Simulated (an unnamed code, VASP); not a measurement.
Au in VASP and in the unnamed code

File INCAR:

```
SYSTEM = Au
ALGO = Fast
EDIFF = 1E-7
ENCUT = 520
GGA = PS
ISIF = 2
ISMEAR = 0
LASPH = .True.
LCHARG = .False.
LREAL = .False.
LWAVE = .False.
NBANDS = 12
NELM = 80
PREC = Accurate
SIGMA = 0.15
```

KPOINTS

```
k-points
0
Gamma
  22 22 22
  0 0 0
```

Contents of POSCAR:

```
Au
1.0
   -1.5184898360      1.5184898360      1.9740367868
    1.5184898360     -1.5184898360      1.9740367868
    1.5184898360      1.5184898360     -1.9740367868
Au
1
Direct
    0.0000000000      0.0000000000      0.0000000000
```

Input for the unnamed code:

```yaml
crystal:
  lattice:
    - [-1.518489836, 1.518489836, 1.9740367868]
    - [1.518489836, -1.518489836, 1.9740367868]
    - [1.518489836, 1.518489836, -1.9740367868]
  atoms:
    - { symbol: Au, position: [0.0, 0.0, 0.0] }
basis:
  ecutwfc: 420
kpoints:
  mp_grid: { grid: [22, 22, 22] }
hamiltonian:
  xc: pbesol
scf:
  occupations: { method: gaussian, width: 0.15 }
output:
  forces: true
  stress: true
  eigenvalues: true
```

Alike in both runs: task single point; functional PBEsol; k mesh 22 × 22 × 22; occupations gaussian, width 0.15 eV; no spin polarisation.

```csv
,VASP,unnamed code
version,VASP 6.6.1,unnamed code
potentials or method,"VASP PAW PBE potentials, release 64 (Au)","scalar-relativistic, plane waves, PAW"
plane-wave cutoff (eV),520,420
valence electrons in the cell,11,19
```

The unnamed code gave:

```
gap on the k mesh at the Fermi level (eV)                     : none
pressure (GPa)                                                : -9.5
traceless stress, the component that is largest in VASP (GPa) : 0.71
```

Q: What did VASP give for the same quantities?

A: gap on the k mesh at the Fermi level (eV): none; pressure (GPa): -9.7; traceless stress, the component that is largest in VASP (GPa): 0.71.

VASP's potentials were made for PBE, not for PBEsol. A gap of «none» marks a metal or a gap that the smearing closes. With one functional, cell and mesh, what is left measures potentials, basis and numerics. VASP's potentials hold 11 valence electrons a cell and the unnamed code's 19, so a difference there can come from the potentials and not from the codes.

Neither program's run includes spin-orbit coupling.

Time and hardware:

|  | VASP | unnamed code |
| --- | --- | --- |
| wall time | not given | 21 s |
| run on | 1 core | 1 thread |
| processor | Intel Xeon 8259CL | Intel Xeon at 2.5 GHz (Skylake/Cascade Lake) |
| launch command | `mpirun -np 1 vasp_std > vasp.out` | `dft run input.yaml --threads 1 --pin off --max-ram 2560MiB --backend cpu --events-out ev --progress --plain --runs-dir out` |

Each run was timed once on a shared host, so it is rough. A run may also have computed things that aren't shown. The unnamed code was a development build.
